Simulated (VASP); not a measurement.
A run of VASP 6.6.1:

INCAR

```
ALGO = Normal
EDIFF = 1E-6
ENCUT = 500
GGA = PS
GGA_COMPAT = False
ISIF = 2
ISMEAR = 0
LASPH = True
LCHARG = False
LREAL = False
LWAVE = False
NBANDS = 14
NELM = 120
PREC = Accurate
SIGMA = 0.1
```

The input KPOINTS:

```
k-points
0
Gamma
  16 16 16
```

POSCAR

```
Bi
1.0
   -1.9167384767      1.9167384767      1.9167384767
    1.9167384767     -1.9167384767      1.9167384767
    1.9167384767      1.9167384767     -1.9167384767
Bi
1
Direct
    0.0000000000      0.0000000000      0.0000000000
```

Potentials or basis: VASP PAW PBE potentials, release 64 (Bi_d).

The run is started by

```console
$ cat potpaw_PBE.64/Bi_d/POTCAR > POTCAR
$ mpirun -np 1 vasp_std > vasp.out
```

Hardware: 1 thread of Intel Xeon 8481C, with other jobs on the host.

Question: How long does it take, and how much memory?

Answer: Run time: 22 s on 1 thread of Intel Xeon 8481C (shared host), peak memory 0.17 GiB. Counts: scf iterations 10, k points 145.
